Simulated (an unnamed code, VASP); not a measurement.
# Sn3GeO8 in VASP and in the unnamed code

```
Sn Ge O
1.0
    -3.15602    3.35519    3.36373
     3.15602   -3.35519    3.36373
     3.15602    3.35519   -3.36373
Sn Ge O
3 1 8
Direct
  0.00000 0.50000 0.50000
  0.50000 0.25070 0.75070
  0.50000 0.74930 0.24930
  0.00000 0.00000 0.00000
  0.70140 0.00000 0.70140
  0.69661 0.50000 0.19661
  0.18676 0.95384 0.76708
  0.18676 0.41968 0.23292
  0.29860 0.00000 0.29860
  0.30339 0.50000 0.80339
  0.81324 0.58032 0.76708
  0.81324 0.04616 0.23292
```

Alike in both runs: functional PBE; k mesh 6 × 6 × 6; occupations gaussian, width 0.02 eV; no spin polarisation.

The unnamed code relaxed the structure, and its values are those at the end. VASP's run is a single point on that final structure, the one shown.

|  | VASP | unnamed code |
| --- | --- | --- |
| version | VASP 6.6.1 | unnamed code |
| potentials or method | VASP PAW PBE potentials, release 64 (Sn_d, Ge_d, O), cutoff 520 eV | scalar-relativistic, plane waves, PAW |
| valence electrons in the cell | 104 | 104 |

```csv
,VASP,unnamed code,unnamed code less VASP
gap on the k mesh at the Fermi level (eV),0.66,0.67,+0.012
least direct gap on the mesh (eV),0.66,0.67,+0.012
pressure (GPa),0.5,0.0,-0.54
rms of the force components (eV/Å),0.014,0.003,-0.0108
```

The functional is the same, so the differences come from potentials, cutoffs and numerics.

How long it took:

|  | VASP | unnamed code |
| --- | --- | --- |
| wall time | not given | 146 s |
| run on | 1 core | 1 thread |
| processor | AMD EPYC 7R43 (Zen 3) | Intel Xeon at 2.5 GHz (Skylake/Cascade Lake) |
| launch command | `mpirun -np 1 vasp_std > vasp.out` | `dft run input.yaml --threads 1 --pin off --max-ram 2560MiB --backend cpu --events-out ev --progress --plain --runs-dir out` |

Each run was timed once on a shared host, so it is rough. The unnamed code's time covers its whole relaxation, of 3 steps. The unnamed code was a development build. These times show the scale of the cost.
